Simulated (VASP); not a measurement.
# Ag in VASP: single point with PBE

Aim: the single point of Ag with PBE.

All numbers are computed with VASP 6.6.1; they aren't measurements. Logs are shortened: lines on timing, memory, paths and dates and some standing lists are left out, and cuts for length are marked.

## 1. The cell of the first run

The cell holds a slab with vacuum, 4 atoms: a = 2.920 Å, b = 2.920 Å, c = 29.248 Å, α = 90.00°, β = 90.00°, γ = 120.00°.

## 2. Single point, PBE

INCAR reads:

```
SYSTEM = Ag
PREC = Accurate
ENCUT = 400
EDIFF = 1E-6
ISMEAR = 1
SIGMA = 0.1
LREAL = .FALSE.
LASPH = .TRUE.
NELM = 120
ALGO = Normal
ISIF = 2
LWAVE = .FALSE.
LCHARG = .TRUE.
LDIPOL = .TRUE.
IDIPOL = 3
DIPOL = 0.5 0.5 0.663
GGA = PE
LELF = .TRUE.
LVHAR = .TRUE.
LVACPOTAV = .TRUE.
NBANDS = 30
GGA_COMPAT = .FALSE.
NELMDL = -8
```

KPOINTS reads:

```
regular mesh
0
G
  15 15 1
  0 0 0
```

POSCAR reads:

```
Ag
1.0
    1.4602435473      2.5292160153      0.0000000000
   -2.9204870946      0.0000000000      0.0000000000
    0.0000000000      0.0000000000     29.2478019252
Ag
4
Direct
    0.0000000000      1.0000000000      0.5408314783
    0.6666666667      0.3333333333      0.6218764681
    0.3333333333      0.6666666667      0.7043818286
    0.0000000000      1.0000000000      0.7866540332
```

Potentials or basis: VASP PAW PBE potentials, release 64 (Ag).

Launch:

```bash
$ cat potpaw_PBE.64/Ag/POTCAR > POTCAR
$ mpirun -np 1 vasp_std > vasp.out
```

OUTCAR:

```text
SYSTEM = Ag
   PREC = Accurate
   ENCUT = 400
   EDIFF = 1E-6
   ISMEAR = 1
   LREAL = .FALSE.
   LASPH = .TRUE.
   NELM = 120
   ISIF = 2
   GGA = PE
   NELMDL = -8

 ion  position               nearest neighbor table
   1  0.000  0.000  0.541-   2 2.91   2 2.91   2 2.91
   2  0.667  0.333  0.622-   1 2.91   1 2.91   1 2.91   3 2.94   3 2.94   3 2.94
   3  0.333  0.667  0.704-   4 2.94   4 2.94   4 2.94   2 2.94   2 2.94   2 2.94
   4  0.000  0.000  0.787-   3 2.94   3 2.94   3 2.94

  LATTYP: Found a hexagonal cell.
 ALAT       =     2.9204870946
 C/A-ratio  =    10.0146999381

  Lattice vectors:

 A1 = (   1.4602435473,   2.5292160153,   0.0000000000)
 A2 = (  -2.9204870946,   0.0000000000,   0.0000000000)
 A3 = (   0.0000000000,   0.0000000000,  29.2478019252)

Analysis of symmetry for initial positions (statically):
=====================================================================
 Subroutine PRICEL returns:
 Original cell was already a primitive cell.

 Routine SETGRP: Setting up the symmetry group for a
 hexagonal supercell.

 Subroutine GETGRP returns: Found  6 space group operations
 (whereof  6 operations were pure point group operations)
 out of a pool of 24 trial point group operations.

The static configuration has the point symmetry C_3v.

Analysis of symmetry for dynamics (positions and initial velocities):
=====================================================================
 Subroutine PRICEL returns:
 Original cell was already a primitive cell.

 Routine SETGRP: Setting up the symmetry group for a
 hexagonal supercell.

 Subroutine GETGRP returns: Found  6 space group operations
 (whereof  6 operations were pure point group operations)
 out of a pool of 24 trial point group operations.

The dynamic configuration has the point symmetry C_3v.

 Subroutine INISYM returns: Found  6 space group operations
 (whereof  6 operations are pure point group operations),
 and found     1 'primitive' translations

----------------------------------------------------------------------------------------

                                     Primitive cell

  volume of cell :     216.0401

  direct lattice vectors                    reciprocal lattice vectors
     1.460243547  2.529216015  0.000000000     0.000000000  0.395379435  0.000000000
    -2.920487095  0.000000000  0.000000000    -0.342408635  0.197689718  0.000000000
[... 86 lines left out ...]
   LASPH  =      T    aspherical Exc in radial PAW
   ENCUT  =  400.0 eV  29.40 Ry    5.42 a.u.   4.76  4.76 47.70*2*pi/ulx,y,z
   NELM   =    120;   NELMIN=  2; NELMDL= -8     # of ELM steps
   EDIFF  = 0.1E-05   stopping-criterion for ELM
   LREAL  =      F    real-space projection
[... 7 lines left out ...]
   TEBEG  =    0.0;   TEEND  =   0.0 temperature during run
   PSTRESS=    0.0 pullay stress
   NELECT =      44.0000    total number of electrons
   NUPDOWN=      -1.0000    fix difference up-down
   EMIN   =  10.00;   EMAX   =-10.00  energy-range for DOS
   EFERMI =   0.00;   METHOD = LEGACY
   ISMEAR =     1;   SIGMA  =   0.10  broadening in eV -4-tet -1-fermi 0-gaus
   EFERMI_NEDOS =   21; number of points for ismear=-14 and -15
   IALGO  =     38    algorithm
   IMIX   =      4    mixing-type and parameters
     AMIX     =   0.40;   BMIX     =  1.00
     AMIX_MAG =   1.60;   BMIX_MAG =  1.00
  volume/ion in A,a.u.               =      54.01       364.48
  Fermi-wavevector in a.u.,A,eV,Ry     =   0.963195  1.820175 12.622733  0.927745
  Thomas-Fermi vector in A             =   2.092719
   LORBIT       =      0    0 simple, 1 ext, 2 COOP (PROOUT), +10 PAW based schemes
   GGA     = PE    functional components
   LHFCALC =     F    Hartree Fock is set to
   AEXX    =    0.0000 exact exchange contribution
   IVDW    =     0    specifies the selected vdW correction
   LEPSILON=     F    determine dielectric tensor
   LRPA    =     F    only Hartree local field effects (RPA)
 non-spin polarized calculation
 Methfessel and Paxton  Order N= 1 SIGMA  =   0.10
  energy-cutoff  :      400.00
  volume of cell :      216.04
 maximum number of plane-waves:      3947
 NGX is ok and might be reduce to    20

 dipolmoment           0.000000      0.000000     -0.004372 electrons x Angstroem

 number of electron      43.9999996 magnetization

 dipolmoment           0.000000      0.000000      0.000659 electrons x Angstroem

 Free energy of the ion-electron system (eV)
  ---------------------------------------------------
  ext. energy  EPLUGINS =         0.00000000
  ---------------------------------------------------
  free energy    TOTEN  =       -10.17731101 eV

  energy without entropy =      -10.17387630  energy(sigma->0) =      -10.17616611

 E-fermi :  -0.3497     XC(G=0):  -4.5150

 val. band max:       -0.3646260981   @ k =   0.1333   0.0667   0.0000
 cond. band min:      -0.3385388280   @ k =   0.2000   0.2000   0.0000
 fundamental gap:      0.0260872700
 Fermi energy:        -0.3496839234

 k-point     1 :       0.0000    0.0000    0.0000
  band No.  band energies     occupation
      1      -7.5769      2.00000
      2      -6.7281      2.00000
      3      -6.4319      2.00000
      4      -6.2764      2.00000
      5      -5.1384      2.00000
      6      -5.0908      2.00000
[... 781 lines left out ...]
     29       6.6636      0.00000
     30       7.5992      0.00000

 [... further k-points ...]

------------------------ aborting loop because EDIFF is reached ----------------------------------------

  FORCE on cell =-STRESS in cart. coord.  units (eV):
  Direction    XX          YY          ZZ          XY          YZ          ZX
  --------------------------------------------------------------------------------------
  -------------------------------------------------------------------------------------
  Total       -0.8228697     -0.8228697     -0.3684554      0.0000000      0.0000000      0.0000000
  in kB       -6.1024921     -6.1024921     -2.7325052      0.0000000      0.0000000      0.0000000
  external PRESSURE =      -4.9791631 kB  Pullay stress =       0.0000000 kB

 VOLUME and BASIS-vectors are now :
 -----------------------------------------------------------------------------
  energy-cutoff  :      400.00
  volume of cell :      216.04
      direct lattice vectors                 reciprocal lattice vectors
     1.460243547  2.529216015  0.000000000     0.000000000  0.395379435  0.000000000
    -2.920487095  0.000000000  0.000000000    -0.342408635  0.197689718  0.000000000
     0.000000000  0.000000000 29.247801925     0.000000000  0.000000000  0.034190604

 POSITION                                       TOTAL-FORCE (eV/Angst)
 -----------------------------------------------------------------------------------
      0.00000      0.00000     15.81813        -0.000000     -0.000000     -0.030657
      0.00000      1.68614     18.18852        -0.000000     -0.000000      0.067916
     -1.46024      0.84307     20.60162         0.000000      0.000000      0.027734
      0.00000      0.00000     23.00790         0.000000     -0.000000     -0.064993
 -----------------------------------------------------------------------------------
    total drift:                               -0.000000      0.000000     -0.000793

  FREE ENERGIE OF THE ION-ELECTRON SYSTEM (eV)
  ---------------------------------------------------
  free  energy   TOTEN  =       -10.1773110149 eV

  energy  without entropy=      -10.1738763044  energy(sigma->0) =      -10.17616611

 vacuum level on the upper side and lower side of the slab         4.110         4.094
```

Run time: 3.9 min. Hardware: 1 thread of Intel Xeon (Emerald Rapids), shared host; peak memory 0.3 GiB.

What came out:

| Property | Result |
| --- | --- |
| Free energy | -10.1773 eV |
| Largest force | 0.068 eV/Å |
| Band gap on the k mesh | zero (bands 22 and 23 overlap by 6.48 eV) |

Forces in eV/Å, atoms in the order of the input:
```
Ag   0.000  0.000 -0.031
Ag   0.000  0.000  0.068
Ag   0.000  0.000  0.028
Ag   0.000  0.000 -0.065
```

The gap in the log of VASP goes by the Fermi energy; the results here count the filled bands.